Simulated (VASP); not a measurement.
Wanted: the native input for a VASP 6.6.1 run.

- Task: single point
- Functional: PBE
- Potentials or basis: VASP PAW PBE potentials, release 64 (Li_sv, Be)
- Cutoff: 520 eV
- k mesh: 16 × 16 × 1
- Occupations: gaussian, width 0.1 eV
- Spin: no spin polarisation
- Dipole correction: yes
- Further INCAR settings: ALGO = Normal; EDIFF = 1e-06; NBANDS = 10

The structure of LiBe lies in POSCAR:

```
LiBe
1.0
    3.3097953396      0.0000000000      0.0000000000
    0.0000000000      3.3097953396      0.0000000000
    0.0000000000      0.0000000000     23.8000000000
Li Be
1 1
Direct
    0.0000000000      0.0000000000      0.2941176471
    0.5000000000      0.5000000000      0.2941176471
```

These files were run (other wordings do the same):

INCAR

```
SYSTEM = LiBe
PREC     = Accurate       ! precision mode
ENCUT    = 520            ! plane-wave cutoff, eV
EDIFF    = 1E-6           ! SCF threshold, eV
ISMEAR   = 0              ! smearing method
SIGMA    = 0.1            ! smearing width, eV
LREAL    = .FALSE.        ! projectors in reciprocal space
LASPH    = .TRUE.         ! aspherical terms in the spheres
NELM     = 100            ! most SCF steps
ALGO     = Normal         ! electronic algorithm
ISIF     = 2              ! what is computed and relaxed
LWAVE    = .FALSE.        ! write WAVECAR
LCHARG   = .FALSE.        ! write CHGCAR
LDIPOL   = .TRUE.       
IDIPOL   = 3            
DIPOL    = 0.5 0.5 0.294
GGA      = PE             ! functional
NBANDS   = 10             ! bands
```

KPOINTS

```
Automatic mesh
0
G
  16 16 1
  0 0 0
```

Potentials or basis: VASP PAW PBE potentials, release 64 (Li_sv, Be).

Run with:

```bash
$ cat potpaw_PBE.64/Li_sv/POTCAR potpaw_PBE.64/Be/POTCAR > POTCAR
$ mpirun -np 1 vasp_std > vasp.out
```

It took 110 s on 1 thread of AMD EPYC 7R13 Processor (Zen 3), with other jobs on the host, peak memory 0.39 GiB.
